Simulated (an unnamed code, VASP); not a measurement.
## MoS2: VASP beside the unnamed code

File INCAR:

```
PREC     = Accurate       # precision mode
ENCUT    = 400            # plane-wave cutoff, eV
EDIFF    = 1E-6           # SCF threshold, eV
ISMEAR   = 0              # smearing method
SIGMA    = 0.04           # smearing width, eV
LREAL    = False          # projectors in reciprocal space
LASPH    = True           # aspherical terms in the spheres
NELM     = 120            # most SCF steps
ALGO     = Normal         # electronic algorithm
ISIF     = 2              # what is computed and relaxed
LWAVE    = False          # write WAVECAR
LCHARG   = True           # write CHGCAR
LDIPOL   = True         
IDIPOL   = 3            
DIPOL    = 0.5 0.5 0.616
GGA      = PS             # functional
IVDW     = 13             # dispersion correction
LELF     = True           # ELF
LVHAR    = True         
LVACPOTAV= True         
NBANDS   = 49             # bands
GGA_COMPAT= False        
NELMDL   = -8
```

KPOINTS

```
Automatic mesh
0
Gamma
  9 9 1
```

The input POSCAR:

```
MoS2
1.0
    0.0000000285      5.4129551649      0.0000000000
   -4.6877566966     -2.7064775578      0.0000000000
    0.0000000000      0.0000000000     32.6639266075
S Mo
6 3
Direct
    0.8333333333      0.1666666667      0.5676223245
    0.5000000000      0.5000000000      0.5676193655
    0.1666666667      0.8333333333      0.5680827362
    0.8333333333      0.1666666667      0.6637746862
    0.5000000000      0.5000000000      0.6637720184
    0.1666666667      0.8333333333      0.6637775702
    0.1666676629      0.4998883586      0.6159300110
    0.8332206958      0.8333323371      0.6159300110
    0.5001116414      0.1667793042      0.6159300110
```

Input for the unnamed code:

```yaml
crystal:
  lattice:
    - [2.85e-08, 5.4129551649, 0.0]
    - [-4.6877566966, -2.7064775578, 0.0]
    - [0.0, 0.0, 32.6639266075]
  atoms:
    - { symbol: S, position: [0.8333333333, 0.1666666667, 0.5676223245] }
    - { symbol: S, position: [0.5, 0.5, 0.5676193655] }
    - { symbol: S, position: [0.1666666667, 0.8333333333, 0.5680827362] }
    - { symbol: Mo, position: [0.1666676629, 0.4998883586, 0.615930011] }
    - { symbol: Mo, position: [0.8332206958, 0.8333323371, 0.615930011] }
    - { symbol: Mo, position: [0.5001116414, 0.1667793042, 0.615930011] }
    - { symbol: S, position: [0.8333333333, 0.1666666667, 0.6637746862] }
    - { symbol: S, position: [0.5, 0.5, 0.6637720184] }
    - { symbol: S, position: [0.1666666667, 0.8333333333, 0.6637775702] }
basis:
  ecutwfc: 420
kpoints:
  mp_grid: { grid: [9, 9, 1] }
hamiltonian:
  xc: pbesol
  dispersion: d4
  pseudopotentials: { kind: paw, paw: { folder: soft_1 } }
scf:
  occupations: { method: gaussian, width: 0.04 }
  n_extra_bands: 9
  max_iter: 160
output:
  forces: true
  eigenvalues: true
efield:
  axis: 3
  dipole_correction: true
```

Alike in both runs: task single point; functional PBEsol; dispersion D4; k mesh 9 × 9 × 1; occupations gaussian, width 0.04 eV; no spin polarisation.

|  | VASP | unnamed code |
| --- | --- | --- |
| version | VASP 6.6.1 | unnamed code |
| potentials or method | VASP PAW PBE potentials, release 64 (S, Mo_sv), cutoff 400 eV | scalar-relativistic, plane waves, PAW |
| valence electrons in the cell | 78 | 78 |

The unnamed code gave:

| Item | Value |
| --- | --- |
| gap on the k mesh at the Fermi level (eV) | 1.87 |
| least direct gap on the mesh (eV) | 1.87 |
| rms of the force components (eV/Å) | 0.094 |

**Question.** Estimate VASP's values.

**Answer.** gap on the k mesh at the Fermi level (eV): 1.88; least direct gap on the mesh (eV): 1.88; rms of the force components (eV/Å): 0.094.

VASP's potentials were made for PBE, not for PBEsol, and the unnamed code warns of the same on its side. The unnamed code's warnings: structure snapped to symmetry.

Cost of the runs:

- unnamed code: 15 s of wall time on 4 threads of an Intel Xeon Platinum 8259CL (Skylake/Cascade Lake), started by `dft run input.yaml --threads 4 --pin off --max-ram 12288MiB --backend cpu --events-out ev --progress --plain --runs-dir out`.

Each run was timed once on a host shared with other jobs, which can slow it. A time includes anything else that the run computed. The unnamed code was a development build. These times show the scale of the cost.
